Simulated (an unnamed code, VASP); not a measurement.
**Two plane-wave programs on Pd**

```
Pd
1.0
     0.00000    1.92028    1.92028
     1.92028    0.00000    1.92028
     1.92028    1.92028    0.00000
Pd
1
Cartesian
  0.0000 0.0000 0.0000
```

Alike in both runs: task single point; functional LDA; k mesh 5 × 5 × 5; occupations fermi-dirac, width 0.05 eV; collinear spin.

```csv
,VASP,unnamed code
version,VASP 6.6.1,unnamed code
potentials or method,"VASP PAW LDA potentials, release 64 (Pd), cutoff 520 eV","plane waves (420 eV) with PAW, scalar-relativistic"
valence electrons in the cell,10,18
```

```tsv
	VASP	unnamed code	unnamed code less VASP
pressure (GPa)	3.3	3.1	-0.26
net moment per atom (μB)	0.34	0.35	+0.006
size of the moment on the site where the two differ most (μB)	0.34	0.35	+0.013
```

LDA's correlation is that of Perdew and Zunger in VASP and of Perdew and Wang (1992) in the unnamed code. Site moments also hang on the region over which each program counts them. VASP's potentials hold 10 valence electrons a cell and the unnamed code's 18, so a difference there can come from the potentials and not from the codes.

The k mesh is coarse, so the values compare programs but aren't converged.

Run times:

- unnamed code: 0.56 s of wall time on 2 threads of an Arm Neoverse V1, started by `dft run input.yaml --threads 2 --pin off --max-ram 5120MiB --backend cpu --events-out ev --progress --plain --runs-dir out`.

Each time is that of a single run on a host shared with other jobs, which can slow it. A time includes anything else that the run computed. The unnamed code was a development build.
